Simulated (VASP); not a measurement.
Input of a VASP 6.6.1 run:

INCAR

```
SYSTEM = ZnPt
ALGO = Normal
EDIFF = 1E-6
ENCUT = 570
GGA_COMPAT = .False.
ISIF = 2
ISMEAR = 0
LASPH = .True.
LCHARG = .True.
LELF = .True.
LREAL = .False.
LVHAR = .True.
LWAVE = .False.
NBANDS = 22
NELM = 120
PREC = Accurate
SIGMA = 0.15
```

KPOINTS

```
k-points
0
Gamma
  16 16 14
  0 0 0
```

Contents of POSCAR:

```
ZnPt
1.0
    2.8640000000      0.0214800000      0.0000000000
    0.0214800000      2.8640000000      0.0000000000
    0.0000000000      0.0000000000      3.5100000000
Zn Pt
1 1
Direct
    0.5000000000      0.5000000000      0.5000000000
    0.0000000000      0.0000000000      0.0000000000
```

Potentials or basis: VASP PAW LDA potentials, release 64 (Zn, Pt_sv_GW).

Command:

```sh
$ cat potpaw_LDA.64/Zn/POTCAR potpaw_LDA.64/Pt_sv_GW/POTCAR > POTCAR
$ mpirun -np 1 vasp_std > vasp.out
```

**Question.** What does it give for the band gap on the k mesh?

**Answer.** Zero (bands 15 and 16 overlap by 4.58 eV).

**Question.** Estimate the pressure.

**Answer.** -10.8 GPa.

Stress tensor (GPa, compression positive):
```
-10.77  -0.77   0.00
 -0.77 -10.77   0.00
  0.00   0.00 -10.76
```

Caveat: the cell differs from its parent crystal (strain +0.0150 x Voigt [0, 0, 0, 0, 0, 1]); the cell stands under tension; spin-orbit coupling is left out, which moves the levels of the heavy elements.

Cost: the LDA single point behind this (2 atoms in its input) took 2.8 min on one MPI rank of AMD EPYC 9R45 (Zen 5). The host was shared, so the time is rough.
